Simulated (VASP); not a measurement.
Set up this calculation in VASP 6.6.1, as the native input.

```yaml
Task: single point
Functional: PBE
Dispersion: D3(BJ)
Potentials_or_basis: VASP PAW PBE potentials, release 64 (Sb, Ga_d, O, C)
Cutoff: 520 eV
k_mesh: 6 × 6 × 1
Occupations: gaussian, width 0.1 eV
Spin: no spin polarisation
Dipole_correction: yes
Further_INCAR_settings: ALGO = Normal; EDIFF = 1e-07; NBANDS = 32
```

The structure of Ga2Sb2CO lies in POSCAR:

```
Ga2Sb2CO
1.0
    4.3343814621      0.0000000000      0.0000000000
   -2.1671907311      3.7536844559      0.0000000000
    0.0000000000      0.0000000000     23.3197422777
Sb Ga O C
2 2 1 1
Direct
    0.0000000000      0.0000000000      0.1715284823
    0.3333333333      0.6666666667      0.3301590654
    0.3333333333      0.6666666667      0.2094685204
    0.6666666667      0.3333333333      0.3632005095
    1.3333333333      0.5555555556      0.5218643557
    1.3333333333      0.5555555556      0.5711787943
```

One way to write it, as run:

INCAR

```
PREC = Accurate ; ENCUT = 520
EDIFF = 1E-7 ; ISMEAR = 0
SIGMA = 0.1 ; LREAL = F
LASPH = T ; NELM = 80
ALGO = Normal ; ISIF = 2
LWAVE = F ; LCHARG = F
LDIPOL = T ; IDIPOL = 3
DIPOL = 0.5 0.5 0.361 ; GGA = PE
IVDW = 12 ; NBANDS = 32
```

KPOINTS

```
regular mesh
0
Gamma
  6 6 1
```

Potentials or basis: VASP PAW PBE potentials, release 64 (Sb, Ga_d, O, C).

Command:

```console
$ cat potpaw_PBE.64/Sb/POTCAR potpaw_PBE.64/Ga_d/POTCAR potpaw_PBE.64/O/POTCAR potpaw_PBE.64/C/POTCAR > POTCAR
$ mpirun -np 1 vasp_std > vasp.out
```

It gave:

| Property | Result |
| --- | --- |
| Largest force | 0.715 eV/Å |
| Band gap on the k mesh | 0.04 eV (least direct gap 0.15 eV) |
| Dispersion energy per atom | -0.162 eV |

Caveat: spin-orbit coupling is left out, which moves the levels of the heavy elements.

It took 7.3 min on 1 thread of Intel(R) Xeon(R) Platinum 8175M CPU @ 2.50GHz (Skylake/Cascade Lake), on a shared host, peak memory 0.63 GiB.
